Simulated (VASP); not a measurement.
Here is a VASP 6.6.1 calculation.

The input POSCAR:

```
AlBAs2
1.0
    1.8654629391      1.0770255300      6.2522918246
   -1.8654629391      1.0770255300      6.2522918246
    0.0000000000     -2.1540510601      6.2522918246
B Al As
1 1 2
Direct
    0.9978569353     -0.0021430647     -0.0021430647
    0.4992945871      0.4992945871      0.4992945871
    0.3666943257      0.3666943257      0.3666943257
    0.8861541520      0.8861541520      0.8861541520
```

INCAR.step1

```
SYSTEM = AlBAs2
PREC = Accurate ; ENCUT = 550
ISMEAR = 0 ; SIGMA = 0.01
LREAL = .FALSE. ; LASPH = .TRUE.
NELM = 120 ; NBANDS = 16
GGA = PE ; ALGO = Normal
EDIFF = 1E-5 ; LWAVE = .TRUE.
LCHARG = .FALSE. ; GGA_COMPAT = .FALSE.
```

The input INCAR.step2:

```
SYSTEM = AlBAs2
PREC = Accurate ; ENCUT = 550
EDIFF = 1E-6 ; ISMEAR = 0
SIGMA = 0.01 ; LREAL = .FALSE.
LASPH = .TRUE. ; NELM = 120
ALGO = Normal ; ISIF = 2
LWAVE = .FALSE. ; LCHARG = .TRUE.
METAGGA = R2SCAN ; LMIXTAU = .TRUE.
LELF = .TRUE. ; LVHAR = .TRUE.
NBANDS = 16 ; ISTART = 1
GGA_COMPAT = .FALSE.
```

KPOINTS

```
regular mesh
0
G
  6 6 6
  0 0 0
```

Potentials or basis: VASP PAW PBE potentials, release 64 (B, Al, As).

Run with:

```bash
$ cat potpaw_PBE.64/B/POTCAR potpaw_PBE.64/Al/POTCAR potpaw_PBE.64/As/POTCAR > POTCAR
$ cp INCAR.step1 INCAR
$ mpirun -np 1 vasp_std > vasp.out
$ cp INCAR.step2 INCAR
$ mpirun -np 1 vasp_std > vasp.out
```

**Question.** Predict the band gap on the k mesh.

**Answer.** 0.71 eV.

**Question.** Predict the largest force.

**Answer.** 0.116 eV/Å.

**Question.** Predict the pressure.

**Answer.** -2.7 GPa.

Forces in eV/Å, atoms in the order of the input:
```
B    0.000  0.000 -0.071
Al   0.000  0.000  0.116
As   0.000  0.000  0.030
As   0.000  0.000 -0.075
```

Caveat: semilocal functionals underestimate gaps, and a narrow one can read as zero; the PAW data sets were made with another functional, which shifts forces and pressure a little. A k mesh can miss the band edges.

Cost: the r2SCAN single point behind this (4 atoms in its input) needed 8.4 min on one MPI rank of Intel Xeon (Emerald Rapids). The host was shared, so the time is rough.
